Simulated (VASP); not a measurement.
# Cs (P6_3/mmc) in VASP: a series of runs

Runs on Cs. Level: PBE. Tasks: single point.

Program: VASP 6.6.1. These are calculated values, not measurements. Logs are shortened: lines on timing, memory, paths and dates and some standing lists are left out, and cuts for length are marked.

## (1) The cell of the first run

Symmetry: P6_3/mmc, No. 194, hexagonal system. Conventional cell: a = 4.757 Å, b = 4.757 Å, c = 15.461 Å, α = 90.00°, β = 90.00°, γ = 120.00°.

This isn't the form of Cs at room conditions, which is bcc.

## (2) Single point, PBE

The input, INCAR:

```
SYSTEM = Cs
  ALGO = Normal
  EDIFF = 1E-7
  ENCUT = 520
  GGA = PE
  ISIF = 2
  ISMEAR = -1
  LASPH = .True.
  LCHARG = .True.
  LELF = .True.
  LREAL = .False.
  LVHAR = .True.
  LWAVE = .False.
  NBANDS = 26
  NELM = 60
  PREC = Accurate
  SIGMA = 0.05
```

The input, KPOINTS:

```
k-points
0
Gamma
  7 7 2
  0 0 0
```

The input, POSCAR:

```
Cs
1.0
    4.7572499362      0.0000000000      0.0000000000
   -2.3786249681      4.1198992969      0.0000000000
    0.0000000000      0.0000000000     15.4610622925
Cs
4
Direct
    0.0000000000      0.0000000000      0.0000000000
    0.0000000000      0.0000000000      0.5000000000
    0.3333333333      0.6666666667      0.2500000000
    0.6666666667      0.3333333333      0.7500000000
```

Potentials or basis: VASP PAW PBE potentials, release 64 (Cs_sv).

Command:

```
> cat potpaw_PBE.64/Cs_sv/POTCAR > POTCAR
> mpirun -np 1 vasp_std > vasp.out
```

OUTCAR:

```text
SYSTEM = Cs
   EDIFF = 1E-7
   ENCUT = 520
   GGA = PE
   ISIF = 2
   ISMEAR = -1
   LASPH = .True.
   LREAL = .False.
   NELM = 60
   PREC = Accurate

 ion  position               nearest neighbor table
   1  0.000  0.000  0.000-
   2  0.000  0.000  0.500-
   3  0.333  0.667  0.250-
   4  0.667  0.333  0.750-

  LATTYP: Found a hexagonal cell.
 ALAT       =     4.7572499362
 C/A-ratio  =     3.2500000000

  Lattice vectors:

 A1 = (   4.7572499362,   0.0000000000,   0.0000000000)
 A2 = (  -2.3786249681,   4.1198992969,   0.0000000000)
 A3 = (   0.0000000000,   0.0000000000,  15.4610622925)

Analysis of symmetry for initial positions (statically):
=====================================================================
 Subroutine PRICEL returns:
 Original cell was already a primitive cell.

 Routine SETGRP: Setting up the symmetry group for a
 hexagonal supercell.

 Subroutine GETGRP returns: Found 24 space group operations
 (whereof 12 operations were pure point group operations)
 out of a pool of 24 trial point group operations.

The static configuration has the point symmetry D_3d.
 The point group associated with its full space group is D_6h.

Analysis of symmetry for dynamics (positions and initial velocities):
=====================================================================
 Subroutine PRICEL returns:
 Original cell was already a primitive cell.

 Routine SETGRP: Setting up the symmetry group for a
 hexagonal supercell.

 Subroutine GETGRP returns: Found 24 space group operations
 (whereof 12 operations were pure point group operations)
 out of a pool of 24 trial point group operations.

The dynamic configuration has the point symmetry D_3d.
 The point group associated with its full space group is D_6h.

 Subroutine INISYM returns: Found 24 space group operations
 (whereof 12 operations are pure point group operations),
 and found     1 'primitive' translations

----------------------------------------------------------------------------------------

                                     Primitive cell

  volume of cell :     303.0274

  direct lattice vectors                    reciprocal lattice vectors
     4.757249936  0.000000000  0.000000000     0.210205479  0.121362190  0.000000000
    -2.378624968  4.119899297  0.000000000     0.000000000  0.242724379  0.000000000
     0.000000000  0.000000000 15.461062292     0.000000000  0.000000000  0.064678609

  length of vectors
     4.757249936  4.757249936 15.461062292     0.242724379  0.242724379  0.064678609

  position of ions in fractional coordinates (direct lattice)
     0.000000000  0.000000000  0.000000000
     0.000000000  0.000000000  0.500000000
     0.333333333  0.666666667  0.250000000
     0.666666667  0.333333333  0.750000000

  ion indices of the primitive-cell ions
   primitive index   ion index
                 1           1
                 2           2
                 3           3
                 4           4

----------------------------------------------------------------------------------------

 KPOINTS: k-points

Automatic generation of k-mesh.
 Grid dimensions read from file:
 generate k-points for:    7    7    2

 Generating k-lattice:

  Cartesian coordinates                     Fractional coordinates (reciprocal lattice)
     0.030029354  0.017337456  0.000000000     0.142857143  0.000000000  0.000000000
     0.000000000  0.034674911  0.000000000     0.000000000  0.142857143  0.000000000
     0.000000000  0.000000000  0.032339304     0.000000000  0.000000000  0.500000000

  Length of vectors
     0.034674911  0.034674911  0.032339304

  Shift w.r.t. Gamma in fractional coordinates (k-lattice)
     0.000000000  0.000000000  0.000000000

 Subroutine IBZKPT returns following result:
 ===========================================

 Found     16 irreducible k-points:

 Following reciprocal coordinates:
            Coordinates               Weight
  0.000000  0.000000  0.000000      1.000000
  0.142857 -0.000000  0.000000      6.000000
  0.285714 -0.000000  0.000000      6.000000
  0.428571  0.000000  0.000000      6.000000
  0.142857  0.142857  0.000000      6.000000
  0.285714  0.142857  0.000000     12.000000
[... 8 lines left out ...]
  0.428571  0.142857  0.500000      6.000000
  0.285714  0.285714  0.500000      6.000000
   k-points           NKPTS =     16   k-points in BZ     NKDIM =     16   number of bands    NBANDS=     26
   number of dos      NEDOS =    301   number of ions     NIONS =      4
   total plane-waves  NPLWV = 155520
   dimension x,y,z NGX =    36 NGY =   36 NGZ =  120
   dimension x,y,z NGXF=    72 NGYF=   72 NGZF=  240
   ions per type =               4
   NGX,Y,Z   is equivalent  to a cutoff of  12.58, 12.58, 12.90 a.u.
   NGXF,Y,Z  is equivalent  to a cutoff of  25.16, 25.16, 25.81 a.u.
 SYSTEM =  Cs
   PREC   = accura    normal or accurate (medium, high low for compatibility)
   ISTART =      0    job   : 0-new  1-cont  2-samecut
   ICHARG =      2    charge: 1-file 2-atom 10-const
   ISPIN  =      1    spin polarized calculation?
   LNONCOLLINEAR =      F non collinear calculations
   LSORBIT =      F    spin-orbit coupling
   LASPH  =      T    aspherical Exc in radial PAW
   ENCUT  =  520.0 eV  38.22 Ry    6.18 a.u.   8.85  8.85 28.75*2*pi/ulx,y,z
   NELM   =     60;   NELMIN=  2; NELMDL= -5     # of ELM steps
   EDIFF  = 0.1E-06   stopping-criterion for ELM
   LREAL  =      F    real-space projection
   EDIFFG = 0.1E-05   stopping-criterion for IOM
   NSW    =      0    number of steps for IOM
   IBRION =     -1    ionic relax: 0-MD 1-quasi-New 2-CG
   NFREE  =      0    steps in history (QN), initial steepest desc. (CG)
   ISIF   =      2    stress and relaxation
   ISYM   =      2    0-nonsym 1-usesym 2-fastsym
   POTIM  = 0.5000    time-step for ionic-motion
   TEBEG  =    0.0;   TEEND  =   0.0 temperature during run
   PSTRESS=    0.0 pullay stress
   NELECT =      36.0000    total number of electrons
   NUPDOWN=      -1.0000    fix difference up-down
   EMIN   =  10.00;   EMAX   =-10.00  energy-range for DOS
   EFERMI =   0.00;   METHOD = LEGACY
   ISMEAR =    -1;   SIGMA  =   0.05  broadening in eV -4-tet -1-fermi 0-gaus
   EFERMI_NEDOS =   21; number of points for ismear=-14 and -15
   IALGO  =     38    algorithm
   IMIX   =      4    mixing-type and parameters
     AMIX     =   0.40;   BMIX     =  1.00
     AMIX_MAG =   1.60;   BMIX_MAG =  1.00
  volume/ion in A,a.u.               =      75.76       511.23
  Fermi-wavevector in a.u.,A,eV,Ry     =   0.804788  1.520830  8.812280  0.647684
  Thomas-Fermi vector in A             =   1.912911
   LORBIT       =      0    0 simple, 1 ext, 2 COOP (PROOUT), +10 PAW based schemes
   GGA     = PE    functional components
   LHFCALC =     F    Hartree Fock is set to
   AEXX    =    0.0000 exact exchange contribution
   IVDW    =     0    specifies the selected vdW correction
   LEPSILON=     F    determine dielectric tensor
   LRPA    =     F    only Hartree local field effects (RPA)
 non-spin polarized calculation
  energy-cutoff  :      520.00
  volume of cell :      303.03
 maximum number of plane-waves:      8206
 NGX is ok and might be reduce to    36

 number of electron      36.0000005 magnetization

 Free energy of the ion-electron system (eV)
  ---------------------------------------------------
  ext. energy  EPLUGINS =         0.00000000
  ---------------------------------------------------
  free energy    TOTEN  =        -2.79024898 eV

  energy without entropy =       -2.74876028  energy(sigma->0) =       -2.76950463

 E-fermi :   1.7408     XC(G=0):  -6.5847

 val. band max:        1.7154300237   @ k =   0.2857   0.1429   0.0000
 cond. band min:       1.7664893564   @ k =   0.4286   0.1429   0.0000
 fundamental gap:      0.0510593327
 Fermi energy:         1.7407624976

 k-point     1 :       0.0000    0.0000    0.0000
  band No.  band energies     occupation
      1     -21.9858      2.00000
      2     -21.9686      2.00000
      3     -21.9606      2.00000
      4     -21.9432      2.00000
      5      -9.1000      2.00000
      6      -8.8564      2.00000
[... 18 lines left out ...]
     25       4.1950      0.00000
     26       4.2836      0.00000

 k-point     2 :       0.1429   -0.0000    0.0000
  band No.  band energies     occupation
      1     -21.9791      2.00000
      2     -21.9637      2.00000
      3     -21.9556      2.00000
      4     -21.9400      2.00000
      5      -9.0672      2.00000
      6      -8.8687      2.00000
[... 18 lines left out ...]
     25       3.9084      0.00000
     26       3.9096      0.00000

 k-point     3 :       0.2857   -0.0000    0.0000
  band No.  band energies     occupation
      1     -21.9630      2.00000
      2     -21.9524      2.00000
      3     -21.9443      2.00000
      4     -21.9336      2.00000
      5      -8.9931      2.00000
      6      -8.9616      2.00000
[... 18 lines left out ...]
     25       3.4776      0.00000
     26       3.6213      0.00000

 k-point     4 :       0.4286    0.0000    0.0000
  band No.  band energies     occupation
      1     -21.9483      2.00000
      2     -21.9433      2.00000
      3     -21.9352      2.00000
      4     -21.9302      2.00000
      5      -9.0749      2.00000
      6      -9.0595      2.00000
[... 18 lines left out ...]
     25       3.4983      0.00000
     26       3.6957      0.00000

 k-point     5 :       0.1429    0.1429    0.0000
  band No.  band energies     occupation
      1     -21.9676      2.00000
      2     -21.9555      2.00000
      3     -21.9474      2.00000
      4     -21.9352      2.00000
      5      -9.0085      2.00000
      6      -8.9179      2.00000
[... 18 lines left out ...]
     25       3.4234      0.00000
     26       3.5141      0.00000

 k-point     6 :       0.2857    0.1429    0.0000
  band No.  band energies     occupation
      1     -21.9519      2.00000
      2     -21.9453      2.00000
      3     -21.9372      2.00000
      4     -21.9306      2.00000
      5      -9.0161      2.00000
      6      -9.0056      2.00000
[... 195 lines left out ...]
 k-point    13 :       0.1429    0.1429    0.5000
  band No.  band energies     occupation
      1     -21.9632      2.00000
      2     -21.9632      2.00000
      3     -21.9397      2.00000
      4     -21.9397      2.00000
      5      -8.9839      2.00000
      6      -8.9839      2.00000
[... 18 lines left out ...]
     25       3.6179      0.00000
     26       3.6179      0.00000

 k-point    14 :       0.2857    0.1429    0.5000
  band No.  band energies     occupation
      1     -21.9493      2.00000
      2     -21.9493      2.00000
      3     -21.9332      2.00000
      4     -21.9332      2.00000
      5      -8.9991      2.00000
      6      -8.9991      2.00000
[... 18 lines left out ...]
     25       3.5292      0.00000
     26       3.5306      0.00000

 k-point    15 :       0.4286    0.1429    0.5000
  band No.  band energies     occupation
      1     -21.9423      2.00000
      2     -21.9423      2.00000
      3     -21.9311      2.00000
      4     -21.9311      2.00000
      5      -9.0424      2.00000
      6      -9.0424      2.00000
[... 18 lines left out ...]
     25       3.6025      0.00000
     26       3.6398      0.00000

 k-point    16 :       0.2857    0.2857    0.5000
  band No.  band energies     occupation
      1     -21.9404      2.00000
      2     -21.9404      2.00000
      3     -21.9307      2.00000
      4     -21.9307      2.00000
      5      -8.9906      2.00000
      6      -8.9906      2.00000
[... 18 lines left out ...]
     25       3.4455      0.00000
     26       3.4644      0.00000

------------------------ aborting loop because EDIFF is reached ----------------------------------------

  FORCE on cell =-STRESS in cart. coord.  units (eV):
  Direction    XX          YY          ZZ          XY          YZ          ZX
  --------------------------------------------------------------------------------------
  -------------------------------------------------------------------------------------
  Total        3.1522967      3.1522967      3.1387163      0.0000000      0.0000000      0.0000000
  in kB       16.6669358     16.6669358     16.5951331      0.0000000      0.0000000      0.0000000
  external PRESSURE =      16.6430016 kB  Pullay stress =       0.0000000 kB

 VOLUME and BASIS-vectors are now :
 -----------------------------------------------------------------------------
  energy-cutoff  :      520.00
  volume of cell :      303.03
      direct lattice vectors                 reciprocal lattice vectors
     4.757249936  0.000000000  0.000000000     0.210205479  0.121362190  0.000000000
    -2.378624968  4.119899297  0.000000000     0.000000000  0.242724379  0.000000000
     0.000000000  0.000000000 15.461062292     0.000000000  0.000000000  0.064678609

 POSITION                                       TOTAL-FORCE (eV/Angst)
 -----------------------------------------------------------------------------------
      0.00000      0.00000      0.00000        -0.000000      0.000000      0.000000
      0.00000      0.00000      7.73053        -0.000000      0.000000      0.000000
     -0.00000      2.74660      3.86527         0.000000     -0.000000     -0.000000
      2.37862      1.37330     11.59580        -0.000000      0.000000      0.000000
 -----------------------------------------------------------------------------------
    total drift:                               -0.000000      0.000000      0.000000

  FREE ENERGIE OF THE ION-ELECTRON SYSTEM (eV)
  ---------------------------------------------------
  free  energy   TOTEN  =        -2.7902489782 eV

  energy  without entropy=       -2.7487602838  energy(sigma->0) =       -2.76950463
```

It took 56 s on 1 thread of Intel Xeon 6975P-C (Granite Rapids), shared host; peak memory 0.42 GiB.

What came out:

```yaml
Free_energy: -2.7902 eV
Pressure: 1.7 GPa
Band_gap_on_the_k_mesh: zero (bands 18 and 19 overlap by 1.60 eV)
```

Levels at points of the mesh, in eV from the Fermi level:
```
           k point  band 15  band 16  band 17  band 18  band 19  band 20  band 21  band 22
(0.00, 0.00, 0.00)   -10.33   -10.32    -2.06    -1.16    -1.15    -0.21     1.44     1.73
(0.00, 0.00, 0.50)   -10.33   -10.33    -1.81    -1.81    -0.47    -0.47     1.44     1.44
```

Caveat: spin-orbit coupling is left out, which moves the levels of the heavy elements.

## (3) Single point, PBE (75.76 Å³/atom)

The input, INCAR:

```
  ALGO = Normal
  EDIFF = 1E-6
  ENCUT = 520
  GGA = PE
  ISIF = 2
  ISMEAR = -1
  LASPH = True
  LCHARG = True
  LELF = True
  LREAL = False
  LVHAR = True
  LWAVE = False
  NBANDS = 26
  NELM = 80
  PREC = Accurate
  SIGMA = 0.05
```

The input, KPOINTS:

```
k-points
0
Gamma
  7 7 2
```

POSCAR is that of step 2.

Potentials or basis: VASP PAW PBE potentials, release 64 (Cs_sv).

Command:

```
> cat potpaw_PBE.64/Cs_sv/POTCAR > POTCAR
> mpirun -np 1 vasp_std > vasp.out
```

It took 52 s on 1 thread of Intel Xeon 6975P-C (Granite Rapids), shared host; peak memory 0.42 GiB.

The run converged. Its results:

```yaml
Free_energy: -2.7902 eV
Pressure: 1.7 GPa
Band_gap_on_the_k_mesh: zero (bands 18 and 19 overlap by 1.60 eV)
```

Levels at points of the mesh, in eV from the Fermi level:
```tsv
k point	band 16	band 17	band 18	band 19	band 20	band 21
(0.00, 0.00, 0.00)	-10.32	-2.06	-1.16	-1.15	-0.21	1.44
(0.00, 0.00, 0.50)	-10.33	-1.81	-1.81	-0.47	-0.47	1.44
```

Caveat: spin-orbit coupling is left out, which moves the levels of the heavy elements.

## (4) Single point, PBE (99.07 Å³/atom)

This run uses another cell than the first one, of 99.07 Å³/atom.

The input, INCAR:

```
PREC = Accurate
ENCUT = 520
EDIFF = 1E-7
ISMEAR = -1
SIGMA = 0.05
LREAL = F
LASPH = T
NELM = 100
ALGO = Normal
ISIF = 2
LWAVE = F
LCHARG = F
GGA = PE
NBANDS = 26
```

The input, KPOINTS:

```
Automatic mesh
0
Gamma
  7 7 2
```

The input, POSCAR:

```
Cs
1.0
    5.2022492787      0.0000000000      0.0000000000
   -2.6011246393      4.5052800322      0.0000000000
    0.0000000000      0.0000000000     16.9073101555
Cs
4
Direct
    0.0000000000      0.0000000000      0.0000000000
    0.0000000000      0.0000000000      0.5000000000
    0.3333333333      0.6666666667      0.2500000000
    0.6666666667      0.3333333333      0.7500000000
```

Potentials or basis: VASP PAW PBE potentials, release 64 (Cs_sv).

Command:

```
> cat potpaw_PBE.64/Cs_sv/POTCAR > POTCAR
> mpirun -np 1 vasp_std > vasp.out
```

OUTCAR:

```text
PREC = Accurate
   ENCUT = 520
   EDIFF = 1E-7
   ISMEAR = -1
   LREAL = F
   LASPH = T
   NELM = 100
   ISIF = 2
   GGA = PE

 ion  position               nearest neighbor table
   1  0.000  0.000  0.000-
   2  0.000  0.000  0.500-
   3  0.333  0.667  0.250-
   4  0.667  0.333  0.750-

  LATTYP: Found a hexagonal cell.
 ALAT       =     5.2022492787
 C/A-ratio  =     3.2499999999
[... 650 lines left out ...]

  FORCE on cell =-STRESS in cart. coord.  units (eV):
  Direction    XX          YY          ZZ          XY          YZ          ZX
  --------------------------------------------------------------------------------------
  -------------------------------------------------------------------------------------
  Total        1.0073795      1.0073795      1.0932363      0.0000000     -0.0000000      0.0000000
  in kB        4.0730169      4.0730169      4.4201514      0.0000000     -0.0000000      0.0000000
  external PRESSURE =       4.1887284 kB  Pullay stress =       0.0000000 kB

 VOLUME and BASIS-vectors are now :
 -----------------------------------------------------------------------------
  energy-cutoff  :      520.00
  volume of cell :      396.27
      direct lattice vectors                 reciprocal lattice vectors
     5.202249279  0.000000000  0.000000000     0.192224545  0.110980893  0.000000000
    -2.601124639  4.505280032  0.000000000     0.000000000  0.221961785  0.000000000
     0.000000000  0.000000000 16.907310155     0.000000000  0.000000000  0.059146014

 POSITION                                       TOTAL-FORCE (eV/Angst)
 -----------------------------------------------------------------------------------
      0.00000      0.00000      0.00000        -0.000000      0.000000      0.000000
      0.00000      0.00000      8.45366        -0.000000      0.000000      0.000000
     -0.00000      3.00352      4.22683         0.000000      0.000000      0.000000
      2.60112      1.50176     12.68048        -0.000000      0.000000     -0.000000
 -----------------------------------------------------------------------------------
    total drift:                                0.000000      0.000000     -0.000000

  FREE ENERGIE OF THE ION-ELECTRON SYSTEM (eV)
  ---------------------------------------------------
  free  energy   TOTEN  =        -3.3454427848 eV

  energy  without entropy=       -3.3048723431  energy(sigma->0) =       -3.32515756
```

OSZICAR:

```text
N       E                     dE             d eps       ncg     rms          rms(c)
DAV:   1     0.284058271606E+03    0.28406E+03   -0.12464E+04   832   0.104E+03
DAV:   2     0.381212756204E+02   -0.24594E+03   -0.23999E+03  1178   0.184E+02
DAV:   3    -0.239764465535E+01   -0.40519E+02   -0.40138E+02  1066   0.766E+01
DAV:   4    -0.333824627294E+01   -0.94060E+00   -0.93450E+00  1062   0.143E+01
DAV:   5    -0.334600833324E+01   -0.77621E-02   -0.77594E-02  1086   0.132E+00    0.287E-01
DAV:   6    -0.334386101030E+01    0.21473E-02   -0.85179E-03  1054   0.368E-01    0.181E-01
DAV:   7    -0.334466508223E+01   -0.80407E-03   -0.94267E-03  1060   0.389E-01    0.868E-02
DAV:   8    -0.334542260874E+01   -0.75753E-03   -0.94105E-04  1030   0.140E-01    0.163E-02
DAV:   9    -0.334544404702E+01   -0.21438E-04   -0.28603E-05  1106   0.227E-02    0.624E-03
DAV:  10    -0.334544267901E+01    0.13680E-05   -0.33692E-06   982   0.528E-03    0.139E-03
DAV:  11    -0.334544223336E+01    0.44565E-06   -0.37499E-07   844   0.233E-03    0.730E-04
DAV:  12    -0.334544274366E+01   -0.51031E-06   -0.78969E-08   682   0.125E-03    0.183E-04
DAV:  13    -0.334544278477E+01   -0.41109E-07   -0.97525E-09   554   0.432E-04
   1 F= -.33454428E+01 E0= -.33251576E+01  d E =-.405704E-01
```

Wall time 79 s (1 thread of Intel Xeon 6975P-C (Granite Rapids), shared host); peak memory 0.52 GiB.

What came out:

- Free energy: -3.3454 eV
- Pressure: 0.4 GPa
- Band gap on the k mesh: zero (bands 18 and 19 overlap by 1.61 eV)

Levels at points of the mesh, in eV from the Fermi level:
| k point | band 16 | band 17 | band 18 | band 19 | band 20 | band 21 |
| --- | --- | --- | --- | --- | --- | --- |
| (0.00, 0.00, 0.00) | -10.51 | -1.85 | -1.14 | -1.14 | -0.09 | 0.93 |
| (0.00, 0.00, 0.50) | -10.52 | -1.66 | -1.66 | -0.48 | -0.48 | 1.18 |

Caveat: spin-orbit coupling is left out, which moves the levels of the heavy elements.

The gap in the log of VASP goes by the Fermi energy; the results here count the filled bands.